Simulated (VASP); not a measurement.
**Ni3O4: single point with PBEsol**

Ni3O4:

```
Ni O
1.0
     2.92423   -3.92382    0.00000
     2.92423    3.92382    0.00000
     0.00000    0.00000    2.84726
Ni O
3 4
Direct
  0.49984 0.00017 0.50000
  0.00017 0.49984 0.50000
  0.00274 0.00274 0.00000
  0.78276 0.78276 0.50000
  0.20698 0.20698 0.50000
  0.23725 0.76292 0.00000
  0.76292 0.23725 0.00000
```

This cell differs from its parent crystal: atoms displaced along a vibrational mode.

```
Program                : VASP 6.6.1
Task                   : single point
Functional             : PBEsol
Potentials or basis    : VASP PAW PBE potentials, release 64 (Ni, O)
Cutoff                 : 520 eV
k mesh                 : 8 × 8 × 14
Occupations            : gaussian, width 0.15 eV
Spin                   : no spin polarisation
Dipole correction      : no
Further INCAR settings : ALGO = Fast; EDIFF = 1e-07; NBANDS = 36
```

The pressure is 0.4 GPa. The largest force is 1.160 eV/Å and the band gap on the k mesh is zero (bands 27 and 28 overlap by 0.32 eV).

Forces in eV/Å, atoms in the order of the input:
```
Ni  -0.002 -0.094  0.000
Ni  -0.002  0.094  0.000
Ni  -1.160  0.000  0.000
O    0.501  0.000  0.000
O    0.684  0.000  0.000
O   -0.011 -0.057  0.000
O   -0.011  0.057  0.000
```

Stress tensor (GPa, compression positive):
```
0.26 0.00 0.00
0.00 0.30 0.00
0.00 0.00 0.69
```

Levels at points of the mesh, in eV from the Fermi level:
```csv
k point,band 24,band 25,band 26,band 27,band 28,band 29,band 30,band 31
"(0.00, 0.00, 0.00)",-1.37,-1.10,-1.01,-0.75,0.73,1.04,1.38,1.70
"(0.50, 0.00, 0.00)",-1.04,-0.96,0.09,0.10,0.19,0.19,0.74,0.89
"(0.50, 0.50, 0.00)",-1.01,-0.98,-0.76,-0.32,-0.11,-0.10,0.71,1.28
"(0.00, 0.00, 0.50)",-1.01,-0.85,-0.57,-0.24,0.08,0.19,0.29,1.37
"(0.50, 0.00, 0.50)",-0.84,-0.81,0.09,0.13,0.15,0.24,0.58,0.58
"(0.50, 0.50, 0.50)",-1.00,-0.84,-0.84,-0.69,0.64,0.78,1.47,1.69
```

Wall time 12 min on 1 thread of Oxide Virtual Turin-like Processor, with other jobs on the host, peak memory 0.36 GiB.

Caveat: the cell differs from its parent crystal (atoms displaced along a vibrational mode); the PAW data sets were made with another functional, which shifts forces and pressure a little; the run has no spin polarisation; semilocal functionals often make such compounds metallic where correlation or magnetic order opens a gap, which also shifts bond lengths. Spin polarisation is off, so any magnetic state and its effect on volume and gap are missing.
